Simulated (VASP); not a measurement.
Input of a VASP 6.6.1 run:

File INCAR:

```
SYSTEM = HfN
PREC = Accurate ; ENCUT = 600
EDIFF = 1E-6 ; ISMEAR = 0
SIGMA = 0.1 ; LREAL = .False.
LASPH = .True. ; NELM = 120
ALGO = Normal ; ISIF = 2
LWAVE = .False. ; LCHARG = .True.
GGA = PE ; LELF = .True.
LVHAR = .True. ; NBANDS = 14
GGA_COMPAT = .False.
```

Contents of KPOINTS:

```
Automatic mesh
0
Gamma
  6 6 6
  0 0 0
```

POSCAR

```
HfN
1.0
    3.4303216692     -0.0000000032      0.0000000000
   -1.7151608319      2.9707457103      0.0000000000
    0.0000000000      0.0000000000      3.9674734634
Hf N
1 1
Direct
    0.0000000000      0.0000000000      0.5000000000
    0.0000000000      0.0000000000      0.0000000000
```

Potentials or basis: VASP PAW PBE potentials, release 64 (Hf_pv, N).

Run with:

```console
$ cat potpaw_PBE.64/Hf_pv/POTCAR potpaw_PBE.64/N/POTCAR > POTCAR
$ mpirun -np 1 vasp_std > vasp.out
```

(1) What does it give for the pressure?

(2) Estimate the band gap on the k mesh.

Results:

(1) -0.1 GPa.

(2) zero (an odd number of electrons rules out a gap without spin polarisation).

Caveat: spin-orbit coupling is left out, which moves the levels of the heavy elements; an odd number of electrons without spin polarisation forces a metal; a magnetic or distorted state may lie lower.

Cost: the PBE single point behind this (2 atoms in its input) needed 30 s of wall time on one MPI rank of Intel Xeon 8481C. The host was shared, so the time is rough.
